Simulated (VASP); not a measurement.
# Cd3Te5 (P6/mmm) in VASP: single point with PBE

Aim: the single point of Cd3Te5 with PBE.

Program: VASP 6.6.1. These are calculated values, not measurements. Logs are shortened: lines on timing, memory, paths and dates and some standing lists are left out, and cuts for length are marked.

### Step 1. The cell of the first run

The structure is hexagonal, space group P6/mmm (No. 191). Conventional cell: a = 9.559 Å, b = 9.559 Å, c = 5.681 Å, α = 90.00°, β = 90.00°, γ = 120.00°. Cd (site symmetry -6m2) has 5 Te at 2.76 to 2.84 Å within 3.6 Å. Te (site symmetry mmm) has 2 Cd at 2.76 Å within 3.6 Å. Within 3.7 Å of Te (site symmetry -6m2) lie 2 Cd at 2.84 Å.

The cell was generated, and may not be a known phase.

### Step 2. Single point, PBE

Input file INCAR:

```
SYSTEM = Cd3Te5
ALGO     = Normal         ! electronic algorithm
EDIFF    = 1E-6           ! SCF threshold, eV
ENCUT    = 500            ! plane-wave cutoff, eV
GGA      = PE             ! functional
GGA_COMPAT= .False.      
ISIF     = 2              ! what is computed and relaxed
ISMEAR   = 0              ! smearing method
LASPH    = .True.         ! aspherical terms in the spheres
LCHARG   = .False.        ! write CHGCAR
LREAL    = .False.        ! projectors in reciprocal space
LWAVE    = .False.        ! write WAVECAR
NBANDS   = 43             ! bands
NELM     = 120            ! most SCF steps
PREC     = Accurate       ! precision mode
SIGMA    = 0.2            ! smearing width, eV
```

Input file KPOINTS:

```
k-points
0
Gamma
  3 3 3
  0 0 0
```

Input file POSCAR:

```
Cd3Te5
1.0
    9.5592744410     -0.0000000037      0.0000000000
   -4.7796372173      8.2785745095      0.0000000000
    0.0000000000      0.0000000000      5.6814873115
Cd Te
3 5
Direct
    0.3333333333      0.6666666667      0.5000000000
    0.6666666667      0.3333333333      0.5000000000
    0.0000000000      0.0000000000      0.5000000000
    0.5000000000      0.0000000000      0.5000000000
    0.0000000000      0.5000000000      0.5000000000
    0.5000000000      0.5000000000      0.5000000000
    0.3333333333      0.6666666667      0.0000000000
    0.6666666667      0.3333333333      0.0000000000
```

Potentials or basis: VASP PAW PBE potentials, release 64 (Cd, Te).

The run is started by

```console
cat potpaw_PBE.64/Cd/POTCAR potpaw_PBE.64/Te/POTCAR > POTCAR
mpirun -np 1 vasp_std > vasp.out
```

OUTCAR:

```text
SYSTEM = Cd3Te5
   EDIFF = 1E-6
   ENCUT = 500
   GGA = PE
   ISIF = 2
   ISMEAR = 0
   LASPH = .True.
   LREAL = .False.
   NELM = 120
   PREC = Accurate

 ion  position               nearest neighbor table
   1  0.333  0.667  0.500-   4 2.76   5 2.76   6 2.76   7 2.84   7 2.84
   2  0.667  0.333  0.500-   4 2.76   5 2.76   6 2.76   8 2.84   8 2.84
   3  0.000  0.000  0.500-
   4  0.500  0.000  0.500-   1 2.76   2 2.76
   5  0.000  0.500  0.500-   1 2.76   2 2.76
   6  0.500  0.500  0.500-   1 2.76   2 2.76
   7  0.333  0.667  0.000-   1 2.84   1 2.84
   8  0.667  0.333  0.000-   2 2.84   2 2.84

  LATTYP: Found a hexagonal cell.
 ALAT       =     9.5592744410
 C/A-ratio  =     0.5943429438

  Lattice vectors:

 A1 = (   9.5592744410,  -0.0000000037,   0.0000000000)
 A2 = (  -4.7796372173,   8.2785745095,   0.0000000000)
 A3 = (   0.0000000000,   0.0000000000,   5.6814873115)

Analysis of symmetry for initial positions (statically):
=====================================================================
 Subroutine PRICEL returns:
 Original cell was already a primitive cell.

 Routine SETGRP: Setting up the symmetry group for a
 hexagonal supercell.

 Subroutine GETGRP returns: Found 24 space group operations
 (whereof 24 operations were pure point group operations)
 out of a pool of 24 trial point group operations.

The static configuration has the point symmetry D_6h.

Analysis of symmetry for dynamics (positions and initial velocities):
=====================================================================
 Subroutine PRICEL returns:
 Original cell was already a primitive cell.

 Routine SETGRP: Setting up the symmetry group for a
 hexagonal supercell.

 Subroutine GETGRP returns: Found 24 space group operations
 (whereof 24 operations were pure point group operations)
 out of a pool of 24 trial point group operations.

The dynamic configuration has the point symmetry D_6h.

 Subroutine INISYM returns: Found 24 space group operations
 (whereof 24 operations are pure point group operations),
 and found     1 'primitive' translations

----------------------------------------------------------------------------------------

[... 85 lines left out ...]
   EDIFF  = 0.1E-05   stopping-criterion for ELM
   LREAL  =      F    real-space projection
   EDIFFG = 0.1E-04   stopping-criterion for IOM
   NSW    =      0    number of steps for IOM
   IBRION =     -1    ionic relax: 0-MD 1-quasi-New 2-CG
   NFREE  =      0    steps in history (QN), initial steepest desc. (CG)
   ISIF   =      2    stress and relaxation
   ISYM   =      2    0-nonsym 1-usesym 2-fastsym
   POTIM  = 0.5000    time-step for ionic-motion
   TEBEG  =    0.0;   TEEND  =   0.0 temperature during run
   PSTRESS=    0.0 pullay stress
   NELECT =      66.0000    total number of electrons
   NUPDOWN=      -1.0000    fix difference up-down
   EMIN   =  10.00;   EMAX   =-10.00  energy-range for DOS
   EFERMI =   0.00;   METHOD = LEGACY
   ISMEAR =     0;   SIGMA  =   0.20  broadening in eV -4-tet -1-fermi 0-gaus
   EFERMI_NEDOS =   21; number of points for ismear=-14 and -15
   IALGO  =     38    algorithm
   IMIX   =      4    mixing-type and parameters
     AMIX     =   0.40;   BMIX     =  1.00
     AMIX_MAG =   1.60;   BMIX_MAG =  1.00
  volume/ion in A,a.u.               =      56.20       379.27
  Fermi-wavevector in a.u.,A,eV,Ry     =   0.863592  1.631952 10.147106  0.745791
  Thomas-Fermi vector in A             =   1.981564
   LORBIT       =      0    0 simple, 1 ext, 2 COOP (PROOUT), +10 PAW based schemes
   GGA     = PE    functional components
   LHFCALC =     F    Hartree Fock is set to
   AEXX    =    0.0000 exact exchange contribution
   IVDW    =     0    specifies the selected vdW correction
   LEPSILON=     F    determine dielectric tensor
   LRPA    =     F    only Hartree local field effects (RPA)
 non-spin polarized calculation
 Gauss-broadening in eV      SIGMA  =   0.20
  energy-cutoff  :      500.00
  volume of cell :      449.62
 maximum number of plane-waves:     11451
 NGX is ok and might be reduce to    70

 number of electron      65.9999991 magnetization

 Free energy of the ion-electron system (eV)
  ---------------------------------------------------
  ext. energy  EPLUGINS =         0.00000000
  ---------------------------------------------------
  free energy    TOTEN  =       -13.55109534 eV

  energy without entropy =      -13.33656184  energy(sigma->0) =      -13.44382859

 E-fermi :  -0.4764     XC(G=0):  -6.4414

 val. band max:       -0.4976891296   @ k =   0.3333   0.3333   0.0000
 cond. band min:      -0.3857684914   @ k =   0.0000   0.0000   0.0000
 fundamental gap:      0.1119206382
 Fermi energy:        -0.4763985116

 k-point     1 :       0.0000    0.0000    0.0000
  band No.  band energies     occupation
      1     -11.4335      2.00000
      2     -11.1107      2.00000
      3     -10.7653      2.00000
      4     -10.7653      2.00000
      5     -10.6853      2.00000
      6      -9.0305      2.00000
[... 265 lines left out ...]
     42       5.1753      0.00000
     43       5.4334      0.00000

------------------------ aborting loop because EDIFF is reached ----------------------------------------

  FORCE on cell =-STRESS in cart. coord.  units (eV):
  Direction    XX          YY          ZZ          XY          YZ          ZX
  --------------------------------------------------------------------------------------
  -------------------------------------------------------------------------------------
  Total        1.4470427      1.4470427     -0.1146942     -0.0000000     -0.0000000      0.0000000
  in kB        5.1564333      5.1564333     -0.4087046     -0.0000000     -0.0000000      0.0000000
  external PRESSURE =       3.3013873 kB  Pullay stress =       0.0000000 kB

 VOLUME and BASIS-vectors are now :
 -----------------------------------------------------------------------------
  energy-cutoff  :      500.00
  volume of cell :      449.62
      direct lattice vectors                 reciprocal lattice vectors
     9.559274441 -0.000000004  0.000000000     0.104610450  0.060396871  0.000000000
    -4.779637217  8.278574510  0.000000000     0.000000000  0.120793743  0.000000000
     0.000000000  0.000000000  5.681487311     0.000000000  0.000000000  0.176010250

 POSITION                                       TOTAL-FORCE (eV/Angst)
 -----------------------------------------------------------------------------------
      0.00000      5.51905      2.84074         0.000000     -0.000000     -0.000000
      4.77964      2.75952      2.84074        -0.000000      0.000000     -0.000000
      0.00000      0.00000      2.84074         0.000000      0.000000     -0.000000
      4.77964     -0.00000      2.84074         0.000000      0.000000     -0.000000
     -2.38982      4.13929      2.84074         0.000000      0.000000     -0.000000
      2.38982      4.13929      2.84074         0.000000      0.000000     -0.000000
      0.00000      5.51905      0.00000        -0.000000      0.000000      0.000000
      4.77964      2.75952      0.00000        -0.000000     -0.000000     -0.000000
 -----------------------------------------------------------------------------------
    total drift:                                0.000000     -0.000000      0.000000

  FREE ENERGIE OF THE ION-ELECTRON SYSTEM (eV)
  ---------------------------------------------------
  free  energy   TOTEN  =       -13.5510953353 eV

  energy  without entropy=      -13.3365618388  energy(sigma->0) =      -13.44382859
```

OSZICAR:

```text
N       E                     dE             d eps       ncg     rms          rms(c)
DAV:   1     0.410816334770E+03    0.41082E+03   -0.25102E+04   516   0.119E+03
DAV:   2     0.161131345751E+02   -0.39470E+03   -0.38251E+03   639   0.261E+02
DAV:   3    -0.137004089226E+02   -0.29814E+02   -0.29269E+02   581   0.730E+01
DAV:   4    -0.143754484289E+02   -0.67504E+00   -0.67412E+00   629   0.103E+01
DAV:   5    -0.143878639312E+02   -0.12416E-01   -0.12415E-01   647   0.157E+00    0.106E+01
DAV:   6    -0.136267022916E+02    0.76116E+00   -0.23059E+00   531   0.996E+00    0.915E+00
DAV:   7    -0.135624797909E+02    0.64223E-01   -0.42236E-01   562   0.289E+00    0.494E+00
DAV:   8    -0.135546481893E+02    0.78316E-02   -0.50634E-02   565   0.143E+00    0.718E-01
DAV:   9    -0.135518583334E+02    0.27899E-02   -0.10925E-02   540   0.585E-01    0.214E-01
DAV:  10    -0.135509319353E+02    0.92640E-03   -0.22028E-03   549   0.216E-01    0.144E-01
DAV:  11    -0.135510009631E+02   -0.69028E-04   -0.68223E-04   548   0.958E-02    0.680E-02
DAV:  12    -0.135510507626E+02   -0.49800E-04   -0.76876E-05   546   0.420E-02    0.350E-02
DAV:  13    -0.135510893211E+02   -0.38559E-04   -0.38199E-05   534   0.301E-02    0.112E-02
DAV:  14    -0.135510938408E+02   -0.45197E-05   -0.61113E-06   500   0.108E-02    0.841E-03
DAV:  15    -0.135510952839E+02   -0.14431E-05   -0.26496E-06   406   0.732E-03    0.319E-03
DAV:  16    -0.135510953353E+02   -0.51348E-07   -0.18060E-07   351   0.212E-03
   1 F= -.13551095E+02 E0= -.13443829E+02  d E =-.214533E+00
```

stdout:

```text
POSCAR found type information on POSCAR CdTe
 POSCAR found :  2 types and       8 ions
 scaLAPACK will be used
 LDA part: xc-table for (Slater+PW92), standard interpolation
 POSCAR, INCAR and KPOINTS ok, starting setup
 FFT: planning ... GRIDC
 FFT: planning ... GRID_SOFT
 FFT: planning ... GRID
 WAVECAR not read
 entering main loop
```

It took 1.9 min on 1 thread of Intel Xeon 8481C, shared host; peak memory 0.51 GiB.

Results:

* Free energy: -13.5511 eV
* Pressure: 0.3 GPa
* Band gap on the k mesh: zero (bands 33 and 34 overlap by 0.06 eV)

Caveat: the k points lie up to 0.37 Å⁻¹ apart; semilocal functionals underestimate gaps, and a narrow one can read as zero; spin-orbit coupling is left out, which moves the levels of the heavy elements.

The gap in the log of VASP goes by the Fermi energy; the results here count the filled bands.